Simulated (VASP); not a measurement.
# ScAlSbP3 (P4/mmm) in VASP: a series of runs

Runs on ScAlSbP3. Level: PBE. Tasks: single point, relaxation of cell and atoms.

All numbers are computed with VASP 6.6.1; they aren't measurements. Logs are shortened: lines on timing, memory, paths and dates and some standing lists are left out, and cuts for length are marked.

## 1. The cell of the first run

Symmetry: P4/mmm, No. 123, tetragonal system. Conventional cell: a = 4.740 Å, b = 4.740 Å, c = 5.514 Å, α = 90.00°, β = 90.00°, γ = 90.00°. Sc (site symmetry 4/mmm) has 10 P at 2.76 to 3.64 Å and 4 Sb at 3.35 Å within 3.7 Å. Al (site symmetry 4/mmm) has 4 P at 2.37 Å and 2 Sb at 2.76 Å within 3.1 Å. Within 3.7 Å of Sb (site symmetry 4/mmm) lie 2 Al at 2.76 Å and 4 Sc at 3.35 Å and 8 P at 3.64 Å. P (site symmetry mmm) has 2 Al at 2.37 Å and 2 P at 2.37 Å within 3.1 Å. Within 3.1 Å of P (site symmetry 4/mmm) lie 4 P at 2.37 Å and 2 Sc at 2.76 Å.

The cell was generated, and may not be a known phase.

## 2. Single point, PBE

INCAR reads:

```
ALGO = Normal
EDIFF = 1E-6
ENCUT = 520
GGA = PE
ISIF = 2
ISMEAR = 0
LASPH = T
LCHARG = F
LREAL = F
LWAVE = F
NBANDS = 26
NELM = 80
PREC = Accurate
SIGMA = 0.1
```

KPOINTS reads:

```
k-points
0
Gamma
  8 8 8
```

POSCAR reads:

```
ScAlSbP3
1.0
    4.7398190567      0.0000000000      0.0000000000
    0.0000000000      4.7398190567      0.0000000000
    0.0000000000      0.0000000000      5.5136146566
Sc Al Sb P
1 1 1 3
Direct
    0.0000000000      0.0000000000      0.0000000000
    0.5000000000      0.5000000000      0.5000000000
    0.5000000000      0.5000000000      0.0000000000
    0.0000000000      0.5000000000      0.5000000000
    0.5000000000      0.0000000000      0.5000000000
    0.0000000000      0.0000000000      0.5000000000
```

Potentials or basis: VASP PAW PBE potentials, release 64 (Sc_sv, Al, Sb, P).

The run is started by

```sh
$ cat potpaw_PBE.64/Sc_sv/POTCAR potpaw_PBE.64/Al/POTCAR potpaw_PBE.64/Sb/POTCAR potpaw_PBE.64/P/POTCAR > POTCAR
$ mpirun -np 1 vasp_std > vasp.out
```

OUTCAR:

```text
EDIFF = 1E-6
   ENCUT = 520
   GGA = PE
   ISIF = 2
   ISMEAR = 0
   LASPH = T
   LREAL = F
   NELM = 80
   PREC = Accurate

 ion  position               nearest neighbor table
   1  0.000  0.000  0.000-   6 2.76   6 2.76   3 3.35   3 3.35   3 3.35   3 3.35
   2  0.500  0.500  0.500-   4 2.37   5 2.37   5 2.37   4 2.37   3 2.76   3 2.76
   3  0.500  0.500  0.000-   2 2.76   2 2.76   1 3.35   1 3.35   1 3.35   1 3.35
   4  0.000  0.500  0.500-   2 2.37   6 2.37   6 2.37   2 2.37
   5  0.500  0.000  0.500-   2 2.37   6 2.37   2 2.37   6 2.37
   6  0.000  0.000  0.500-   4 2.37   5 2.37   4 2.37   5 2.37   1 2.76   1 2.76

  LATTYP: Found a simple tetragonal cell.
 ALAT       =     4.7398190567
 C/A-ratio  =     1.1632542489

  Lattice vectors:

 A1 = (   4.7398190567,   0.0000000000,   0.0000000000)
 A2 = (   0.0000000000,   4.7398190567,   0.0000000000)
 A3 = (   0.0000000000,   0.0000000000,   5.5136146566)

Analysis of symmetry for initial positions (statically):
=====================================================================
 Subroutine PRICEL returns:
 Original cell was already a primitive cell.

 Routine SETGRP: Setting up the symmetry group for a
 simple tetragonal supercell.

 Subroutine GETGRP returns: Found 16 space group operations
 (whereof 16 operations were pure point group operations)
 out of a pool of 16 trial point group operations.

The static configuration has the point symmetry D_4h.

Analysis of symmetry for dynamics (positions and initial velocities):
=====================================================================
 Subroutine PRICEL returns:
 Original cell was already a primitive cell.

 Routine SETGRP: Setting up the symmetry group for a
 simple tetragonal supercell.

 Subroutine GETGRP returns: Found 16 space group operations
 (whereof 16 operations were pure point group operations)
 out of a pool of 16 trial point group operations.

The dynamic configuration has the point symmetry D_4h.

 Subroutine INISYM returns: Found 16 space group operations
 (whereof 16 operations are pure point group operations),
 and found     1 'primitive' translations

----------------------------------------------------------------------------------------

                                     Primitive cell

  volume of cell :     123.8682

  direct lattice vectors                    reciprocal lattice vectors
     4.739819057  0.000000000  0.000000000     0.210978518  0.000000000  0.000000000
     0.000000000  4.739819057  0.000000000     0.000000000  0.210978518  0.000000000
     0.000000000  0.000000000  5.513614657     0.000000000  0.000000000  0.181369222

  length of vectors
     4.739819057  4.739819057  5.513614657     0.210978518  0.210978518  0.181369222

  position of ions in fractional coordinates (direct lattice)
     0.000000000  0.000000000  0.000000000
     0.500000000  0.500000000  0.500000000
     0.500000000  0.500000000  0.000000000
     0.000000000  0.500000000  0.500000000
     0.500000000  0.000000000  0.500000000
     0.000000000  0.000000000  0.500000000

  ion indices of the primitive-cell ions
   primitive index   ion index
                 1           1
                 2           2
                 3           3
                 4           4
                 5           5
                 6           6

----------------------------------------------------------------------------------------

 KPOINTS: k-points

Automatic generation of k-mesh.
 Grid dimensions read from file:
 generate k-points for:    8    8    8

 Generating k-lattice:

  Cartesian coordinates                     Fractional coordinates (reciprocal lattice)
     0.026372315  0.000000000  0.000000000     0.125000000  0.000000000  0.000000000
     0.000000000  0.026372315  0.000000000     0.000000000  0.125000000  0.000000000
     0.000000000  0.000000000  0.022671153     0.000000000  0.000000000  0.125000000

  Length of vectors
     0.026372315  0.026372315  0.022671153

  Shift w.r.t. Gamma in fractional coordinates (k-lattice)
     0.000000000  0.000000000  0.000000000

 Subroutine IBZKPT returns following result:
 ===========================================

 Found     75 irreducible k-points:

 Following reciprocal coordinates:
            Coordinates               Weight
  0.000000  0.000000  0.000000      1.000000
  0.125000  0.000000  0.000000      4.000000
  0.250000  0.000000  0.000000      4.000000
  0.375000  0.000000  0.000000      4.000000
  0.500000  0.000000  0.000000      2.000000
  0.125000  0.125000  0.000000      4.000000
[... 16 lines left out ...]
  0.375000  0.125000  0.125000     16.000000
  0.500000  0.125000  0.125000      8.000000
 [... further k-points ...]
   k-points           NKPTS =     75   k-points in BZ     NKDIM =     75   number of bands    NBANDS=     26
   number of dos      NEDOS =    301   number of ions     NIONS =      6
   total plane-waves  NPLWV =  54432
   dimension x,y,z NGX =    36 NGY =   36 NGZ =   42
   dimension x,y,z NGXF=    72 NGYF=   72 NGZF=   84
   ions per type =               1   1   1   3
   NGX,Y,Z   is equivalent  to a cutoff of  12.63, 12.63, 12.66 a.u.
   NGXF,Y,Z  is equivalent  to a cutoff of  25.25, 25.25, 25.33 a.u.
 SYSTEM =  unknown system
   PREC   = accura    normal or accurate (medium, high low for compatibility)
   ISTART =      0    job   : 0-new  1-cont  2-samecut
   ICHARG =      2    charge: 1-file 2-atom 10-const
   ISPIN  =      1    spin polarized calculation?
   LNONCOLLINEAR =      F non collinear calculations
   LSORBIT =      F    spin-orbit coupling
   LASPH  =      T    aspherical Exc in radial PAW
   ENCUT  =  520.0 eV  38.22 Ry    6.18 a.u.   8.81  8.81 10.25*2*pi/ulx,y,z
   NELM   =     80;   NELMIN=  2; NELMDL= -5     # of ELM steps
   EDIFF  = 0.1E-05   stopping-criterion for ELM
   LREAL  =      F    real-space projection
   EDIFFG = 0.1E-04   stopping-criterion for IOM
   NSW    =      0    number of steps for IOM
   IBRION =     -1    ionic relax: 0-MD 1-quasi-New 2-CG
   NFREE  =      0    steps in history (QN), initial steepest desc. (CG)
   ISIF   =      2    stress and relaxation
   ISYM   =      2    0-nonsym 1-usesym 2-fastsym
   POTIM  = 0.5000    time-step for ionic-motion
   TEBEG  =    0.0;   TEEND  =   0.0 temperature during run
   PSTRESS=    0.0 pullay stress
   NELECT =      34.0000    total number of electrons
   NUPDOWN=      -1.0000    fix difference up-down
   EMIN   =  10.00;   EMAX   =-10.00  energy-range for DOS
   EFERMI =   0.00;   METHOD = LEGACY
   ISMEAR =     0;   SIGMA  =   0.10  broadening in eV -4-tet -1-fermi 0-gaus
   EFERMI_NEDOS =   21; number of points for ismear=-14 and -15
   IALGO  =     38    algorithm
   IMIX   =      4    mixing-type and parameters
     AMIX     =   0.40;   BMIX     =  1.00
     AMIX_MAG =   1.60;   BMIX_MAG =  1.00
  volume/ion in A,a.u.               =      20.64       139.32
  Fermi-wavevector in a.u.,A,eV,Ry     =   1.063934  2.010543 15.401176  1.131955
  Thomas-Fermi vector in A             =   2.199435
   LORBIT       =      0    0 simple, 1 ext, 2 COOP (PROOUT), +10 PAW based schemes
   GGA     = PE    functional components
   LHFCALC =     F    Hartree Fock is set to
   AEXX    =    0.0000 exact exchange contribution
   IVDW    =     0    specifies the selected vdW correction
   LEPSILON=     F    determine dielectric tensor
   LRPA    =     F    only Hartree local field effects (RPA)
 non-spin polarized calculation
 Gauss-broadening in eV      SIGMA  =   0.10
  energy-cutoff  :      520.00
  volume of cell :      123.87
 maximum number of plane-waves:      3368
 NGX is ok and might be reduce to    36

 number of electron      34.0000006 magnetization

 Free energy of the ion-electron system (eV)
  ---------------------------------------------------
  ext. energy  EPLUGINS =         0.00000000
  ---------------------------------------------------
  free energy    TOTEN  =       -30.53879110 eV

  energy without entropy =      -30.52077293  energy(sigma->0) =      -30.52978202

 E-fermi :   6.5152     XC(G=0):  -9.9932

 val. band max:        6.5106842140   @ k =   0.5000   0.3750   0.3750
 cond. band min:       6.5178557280   @ k =   0.5000   0.1250   0.2500
 fundamental gap:      0.0071715140
 Fermi energy:         6.5151843733

 k-point     1 :       0.0000    0.0000    0.0000
  band No.  band energies     occupation
      1     -44.2889      2.00000
      2     -22.8876      2.00000
      3     -22.8876      2.00000
      4     -22.8478      2.00000
      5      -7.6882      2.00000
      6      -2.9331      2.00000
[... 18 lines left out ...]
     25       9.1236      0.00000
     26       9.4421      0.00000

 k-point     2 :       0.1250    0.0000    0.0000
  band No.  band energies     occupation
      1     -44.2889      2.00000
      2     -22.8880      2.00000
      3     -22.8875      2.00000
      4     -22.8478      2.00000
      5      -7.6008      2.00000
      6      -3.3327      2.00000
[... 18 lines left out ...]
     25       9.6083      0.00000
     26       9.9092      0.00000

 k-point     3 :       0.2500    0.0000    0.0000
  band No.  band energies     occupation
      1     -44.2889      2.00000
      2     -22.8891      2.00000
      3     -22.8873      2.00000
      4     -22.8477      2.00000
      5      -7.3469      2.00000
      6      -4.2035      2.00000
[... 572 lines left out ...]
 k-point    23 :       0.3750    0.1250    0.1250
  band No.  band energies     occupation
      1     -44.2888      2.00000
      2     -22.8901      2.00000
      3     -22.8876      2.00000
      4     -22.8479      2.00000
      5      -6.8659      2.00000
      6      -4.9424      2.00000
[... 18 lines left out ...]
     25       9.9552      0.00000
     26      11.0347      0.00000

 k-point    24 :       0.5000    0.1250    0.1250
  band No.  band energies     occupation
      1     -44.2888      2.00000
      2     -22.8905      2.00000
      3     -22.8875      2.00000
      4     -22.8478      2.00000
      5      -6.6082      2.00000
      6      -5.3571      2.00000
[... 18 lines left out ...]
     25      10.5826      0.00000
     26      10.6293      0.00000

 [... further k-points ...]

------------------------ aborting loop because EDIFF is reached ----------------------------------------

  FORCE on cell =-STRESS in cart. coord.  units (eV):
  Direction    XX          YY          ZZ          XY          YZ          ZX
  --------------------------------------------------------------------------------------
  -------------------------------------------------------------------------------------
  Total       -0.0891658     -0.0891658      0.0466903      0.0000000     -0.0000000      0.0000000
  in kB       -1.1533179     -1.1533179      0.6039172      0.0000000     -0.0000000      0.0000000
  external PRESSURE =      -0.5675728 kB  Pullay stress =       0.0000000 kB

 VOLUME and BASIS-vectors are now :
 -----------------------------------------------------------------------------
  energy-cutoff  :      520.00
  volume of cell :      123.87
      direct lattice vectors                 reciprocal lattice vectors
     4.739819057  0.000000000  0.000000000     0.210978518  0.000000000  0.000000000
     0.000000000  4.739819057  0.000000000     0.000000000  0.210978518  0.000000000
     0.000000000  0.000000000  5.513614657     0.000000000  0.000000000  0.181369222

 POSITION                                       TOTAL-FORCE (eV/Angst)
 -----------------------------------------------------------------------------------
      0.00000      0.00000      0.00000         0.000000      0.000000      0.000000
      2.36991      2.36991      2.75681         0.000000      0.000000      0.000000
      2.36991      2.36991      0.00000         0.000000      0.000000      0.000000
      0.00000      2.36991      2.75681         0.000000      0.000000      0.000000
      2.36991      0.00000      2.75681         0.000000      0.000000      0.000000
      0.00000      0.00000      2.75681         0.000000      0.000000      0.000000
 -----------------------------------------------------------------------------------
    total drift:                                0.000000     -0.000000      0.000000

  FREE ENERGIE OF THE ION-ELECTRON SYSTEM (eV)
  ---------------------------------------------------
  free  energy   TOTEN  =       -30.5387911015 eV

  energy  without entropy=      -30.5207729304  energy(sigma->0) =      -30.52978202
```

Run time: 6.4 min. Hardware: 1 thread of Intel Xeon 6975P-C, shared host; peak memory 0.41 GiB.

What came out:

| Quantity | Value |
| --- | --- |
| Free energy | -30.5388 eV |
| Pressure | -0.1 GPa |
| Band gap on the k mesh | zero (bands 17 and 18 overlap by 1.02 eV) |

Caveat: spin-orbit coupling is left out, which moves the levels of the heavy elements.

(Continued in part 2 of 2.)

The gap in the log of VASP goes by the Fermi energy; the results here count the filled bands.